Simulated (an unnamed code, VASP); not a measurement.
# One calculation of Ta2N, two programs

The input INCAR:

```
  PREC = Accurate
  ENCUT = 600
  EDIFF = 1E-7
  ISMEAR = 0
  SIGMA = 0.1
  LREAL = False
  LASPH = True
  NELM = 100
  ALGO = Normal
  ISIF = 3
  LWAVE = False
  LCHARG = False
  GGA = PS
  IBRION = 2
  NSW = 100
  EDIFFG = -0.05
```

Contents of KPOINTS:

```
Automatic mesh
0
Gamma
  9 9 4
```

The input POSCAR:

```
Ta2N
1.0
    3.1128615100      0.0000000000      0.0000000000
   -1.5564307500      2.6958171400      0.0000000000
    0.0000000000      0.0000000000      4.8698410000
Ta N
2 1
Direct
    0.6666666700      0.3333333300      0.7452890000
    0.3333333300      0.6666666700      0.2547110000
    0.0000000000      0.0000000000      0.0000000000
```

Input for the unnamed code:

```yaml
crystal:
  lattice:
    - [3.11286151, 0.0, 0.0]
    - [-1.55643075, 2.69581714, 0.0]
    - [0.0, 0.0, 4.869841]
  atoms:
    - { symbol: Ta, position: [0.66666667, 0.33333333, 0.745289] }
    - { symbol: Ta, position: [0.33333333, 0.66666667, 0.254711] }
    - { symbol: "N", position: [0.0, 0.0, 0.0] }
basis:
  ecutwfc: 420
kpoints:
  mp_grid: { grid: [9, 9, 4] }
hamiltonian:
  xc: pbesol
  pseudopotentials: { kind: paw, paw: { folder: soft_1 } }
scf:
  occupations: { method: gaussian, width: 0.1 }
output:
  forces: true
  stress: true
  eigenvalues: true
relax:
  adjacent_minimum: "off"
  f_tol: 0.05
  max_steps: 80
  cell: { stress_tol: 0.5 }
```

Alike in both runs: task relaxation of cell and atoms; functional PBEsol; k mesh 9 × 9 × 4; occupations gaussian, width 0.1 eV; no spin polarisation.

```csv
,VASP,unnamed code
version,VASP 6.6.1,unnamed code
potentials or method,"VASP PAW PBE potentials, release 64 (Ta_pv, N)","scalar-relativistic, plane waves, PAW"
plane-wave cutoff (eV),600,420
valence electrons in the cell,27,31
```

|  | VASP | unnamed code | unnamed code less VASP |
| --- | --- | --- | --- |
| gap on the k mesh at the Fermi level, each at its own relaxed structure (eV) | none | none | - |
| relaxed volume (Å³/atom) | 13.23 | 13.22 | -0.006 |
| relaxed length of the cell vector where the two differ most in proportion (Å) | 4.814 | 4.812 | -0.0025 |

VASP's potentials were made for PBE, not for PBEsol, and the unnamed code warns of the same on its side. A gap of «none» marks a metal or a gap that the smearing closes. VASP's potentials hold 27 valence electrons a cell and the unnamed code's 31, so a difference there can come from the potentials and not from the codes.

Neither program's run includes spin-orbit coupling.

Cost of the runs:

- unnamed code: 2.8 s of wall time on 4 threads of an Arm Neoverse V2, started by `dft run input.yaml --threads 4 --pin off --max-ram 10240MiB --backend cpu --events-out ev --progress --plain --runs-dir out`.

Each run was timed once on a shared host, so it is rough. The unnamed code's time covers its whole relaxation, of 5 steps. The unnamed code was a development build.
